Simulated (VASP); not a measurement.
A run of VASP 6.6.1 is set up as follows.

The input INCAR:

```
SYSTEM = BaP
  ALGO = Normal
  EDIFF = 1E-6
  ENCUT = 520
  GGA = PE
  ISIF = 2
  ISMEAR = 0
  LASPH = .True.
  LCHARG = .False.
  LREAL = .False.
  LWAVE = .False.
  NBANDS = 14
  NELM = 80
  PREC = Accurate
  SIGMA = 0.1
```

KPOINTS

```
k-points
0
Gamma
  4 4 4
  0 0 0
```

POSCAR

```
BaP
1.0
    4.0173797700      0.0000000000      0.0000000000
    0.0000000000      4.0173797700      0.0000000000
    0.0000000000      0.0000000000      4.0173797700
Ba P
1 1
Direct
    0.5000000000      0.5000000000      0.5000000000
    0.0000000000      0.0000000000      0.0000000000
```

Potentials or basis: VASP PAW PBE potentials, release 64 (Ba_sv, P).

Command:

```bash
$ cat potpaw_PBE.64/Ba_sv/POTCAR potpaw_PBE.64/P/POTCAR > POTCAR
$ mpirun -np 1 vasp_std > vasp.out
```

**Question.** What does it give for the pressure?

**Answer.** -1.9 GPa.

**Question.** What does it give for the band gap on the k mesh?

**Answer.** Zero (an odd number of electrons rules out a gap without spin polarisation).

Caveat: the k points lie up to 0.39 Å⁻¹ apart, too coarse for converged energies and pressures of a metal; spin-orbit coupling is left out, which moves the levels of the heavy elements; an odd number of electrons without spin polarisation forces a metal; a magnetic or distorted state may lie lower.

Time and hardware: a run of the PBE single point behind this (2 atoms in its input) took 6 s (wall time) on one MPI rank of Intel Xeon 8481C. The host was shared, so the time is rough.
